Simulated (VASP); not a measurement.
Here is a VASP 6.6.1 calculation.

Contents of INCAR:

```
ALGO = Normal
EDIFF = 1E-6
ENCUT = 400
GGA = PE
GGA_COMPAT = False
ISIF = 2
ISMEAR = -1
LASPH = True
LCHARG = False
LREAL = False
LWAVE = False
NBANDS = 70
NELM = 120
PREC = Accurate
SIGMA = 0.05
```

Contents of KPOINTS:

```
k-points
0
Gamma
  1 1 1
```

Contents of POSCAR:

```
Cl
1.0
    8.4343270000      0.0000000000      0.0000000000
    0.0000000000      8.4343270000      0.0000000000
    0.0000000000      0.0000000000      8.4343270000
Cl
16
Direct
    1.0965308791      0.1572976718      0.3109673125
    1.0653962077      0.1652769687      0.0688614515
    0.7611277106      0.1908036053      0.3390430558
    0.5287677369      0.1759595045      0.3125560581
    0.0848319018      0.4156822471      0.6962855483
    0.1103703947      0.1860966500      0.6361977666
    0.5109239895      0.7376285031      0.6769953311
    0.5103785993      0.7293883673      0.4282617926
    0.9242586871      0.7158721733      0.0634786866
    0.8498840512      0.5514370026      0.2228393564
    0.4793743472      0.3670239487      0.9415689005
    0.6166941358      0.1964353528      0.8503820163
    0.3109554562      0.9209863454      0.9929067251
    0.5098687779      0.7834887123      1.0208401927
    0.0958819832      0.8214763312      0.6367668695
   -0.1538711980      0.7944676558      0.6522512110
```

Potentials or basis: VASP PAW PBE potentials, release 64 (Cl).

The run is started by

```bash
$ cat potpaw_PBE.64/Cl/POTCAR > POTCAR
$ mpirun -np 1 vasp_gam > vasp.out
```

Problem. Predict the pressure.

Solution. -0.7 GPa.

Problem. Predict the largest force.

Solution. 1.109 eV/Å.

Stress tensor (GPa, compression positive):
```
-0.64 -0.02  0.11
-0.02 -0.34  0.05
 0.11  0.05 -1.10
```

Caveat: the k points lie up to 0.74 Å⁻¹ apart; the atoms stand as in a frame of molecular dynamics.

The PBE single point behind this (16 atoms in its input) took 82 s (wall time) on one MPI rank of Intel Xeon 8481C. The host was shared with other jobs.
